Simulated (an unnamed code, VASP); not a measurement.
Two plane-wave programs on Al3Co2

INCAR

```
SYSTEM = Al3Co2
ALGO = Normal ; EDIFF = 1E-6
ENCUT = 520 ; GGA = PE
ISIF = 2 ; ISMEAR = -1
LASPH = .True. ; LCHARG = .False.
LREAL = Auto ; LWAVE = .False.
NBANDS = 70 ; NELM = 60
PREC = Accurate ; SIGMA = 0.1586
```

The input KPOINTS:

```
k-points
0
Gamma
  4 4 4
  0 0 0
```

POSCAR

```
Al3Co2
1.0
    6.8856700000      0.2998370000     -0.1355360000
    0.2998370000      6.3232090000      0.0556060000
   -0.1355360000      0.0556060000      6.4305730000
Al Co
12 8
Direct
    0.5753459142      0.2039032778      0.9121092175
    0.9698440745      0.6020071535      0.0542971276
    0.5786013308      0.3559273416      0.4795959754
    0.7320806786      0.7671562808      0.4222569873
    0.4733408533      0.9845327165      0.6295791455
    0.1757876107      0.4095835116      0.4328337184
    0.9037932099      0.9234564649      0.7751818897
    0.3794156710      0.8644622303      0.9635430239
    0.1181655103      0.8989876817      0.3280977967
    0.0058752809      0.1873308514      0.0731184203
    0.8902855902      0.4052725424      0.6953657671
    0.2873658204      0.6271492328      0.7432501235
    0.7450868708      0.9388215523      0.0918805467
    0.6549124614      0.6529927827      0.8202652005
    0.8574762617      0.1543682974      0.3793305253
    0.3021323884      0.4924613107      0.0621987673
    0.3825466890      0.1253720004      0.2486302039
    0.4089296896      0.7298979428      0.3229420528
    0.6563972830      0.5006046193      0.1795475260
    0.2216043515      0.2392049684      0.7908934239
```

Input for the unnamed code:

```yaml
crystal:
  lattice:
    - [6.88567, 0.299837, -0.135536]
    - [0.299837, 6.323209, 0.055606]
    - [-0.135536, 0.055606, 6.430573]
  atoms:
    - { symbol: Al, position: [0.5753459142, 0.2039032778, 0.9121092175] }
    - { symbol: Al, position: [0.9698440745, 0.6020071535, 0.0542971276] }
    - { symbol: Al, position: [0.5786013308, 0.3559273416, 0.4795959754] }
    - { symbol: Al, position: [0.7320806786, 0.7671562808, 0.4222569873] }
    - { symbol: Al, position: [0.4733408533, 0.9845327165, 0.6295791455] }
    - { symbol: Al, position: [0.1757876107, 0.4095835116, 0.4328337184] }
    - { symbol: Al, position: [0.9037932099, 0.9234564649, 0.7751818897] }
    - { symbol: Al, position: [0.379415671, 0.8644622303, 0.9635430239] }
    - { symbol: Al, position: [0.1181655103, 0.8989876817, 0.3280977967] }
    - { symbol: Al, position: [0.0058752809, 0.1873308514, 0.0731184203] }
    - { symbol: Al, position: [0.8902855902, 0.4052725424, 0.6953657671] }
    - { symbol: Al, position: [0.2873658204, 0.6271492328, 0.7432501235] }
    - { symbol: Co, position: [0.7450868708, 0.9388215523, 0.0918805467] }
    - { symbol: Co, position: [0.6549124614, 0.6529927827, 0.8202652005] }
    - { symbol: Co, position: [0.8574762617, 0.1543682974, 0.3793305253] }
    - { symbol: Co, position: [0.3021323884, 0.4924613107, 0.0621987673] }
    - { symbol: Co, position: [0.382546689, 0.1253720004, 0.2486302039] }
    - { symbol: Co, position: [0.4089296896, 0.7298979428, 0.3229420528] }
    - { symbol: Co, position: [0.656397283, 0.5006046193, 0.179547526] }
    - { symbol: Co, position: [0.2216043515, 0.2392049684, 0.7908934239] }
basis:
  ecutwfc: 420
kpoints:
  mp_grid: { grid: [4, 4, 4] }
hamiltonian:
  xc: pbe
scf:
  occupations: { method: fermi_dirac, width: 0.1586 }
output:
  forces: true
  stress: true
  eigenvalues: true
  populations: true
  write_density: true
  write_potential: true
  elf: true
  volumetric_format: npy
```

Alike in both runs: task single point; functional PBE; k mesh 4 × 4 × 4; occupations fermi-dirac, width 0.1586 eV; no spin polarisation.

```csv
,VASP,unnamed code
version,VASP 6.6.1,unnamed code
potentials or method,"VASP PAW PBE potentials, release 64 (Al, Co)","scalar-relativistic, plane waves, PAW"
plane-wave cutoff (eV),520,420
valence electrons in the cell,108,172
```

```csv
,VASP,unnamed code,unnamed code less VASP
gap on the k mesh at the Fermi level (eV),none,none,-
rms of the force components (eV/Å),1.241,1.241,-0.0006
```

Atom by atom the forces differ by 0.007 eV/Å (rms over components). A gap of «none» marks a metal or a gap that the smearing closes. VASP's potentials hold 108 valence electrons a cell and the unnamed code's 172, so a difference there can come from the potentials and not from the codes.

Cost of the runs:

|  | unnamed code | VASP |
| --- | --- | --- |
| wall time | 112 s | not given |
| run on | 2 threads | 1 core |
| processor | Intel Xeon at 2.5 GHz (Skylake/Cascade Lake) | Intel Xeon 8259CL |
| launch command | `dft run input.yaml --threads 2 --pin off --max-ram 5120MiB --backend cpu --events-out ev --progress --plain --runs-dir out` | `mpirun -np 1 vasp_std > vasp.out` |

Each time is that of a single run on a host shared with other jobs, which can slow it. A run may also have computed things that aren't shown. The unnamed code was a development build. These times show the scale of the cost.
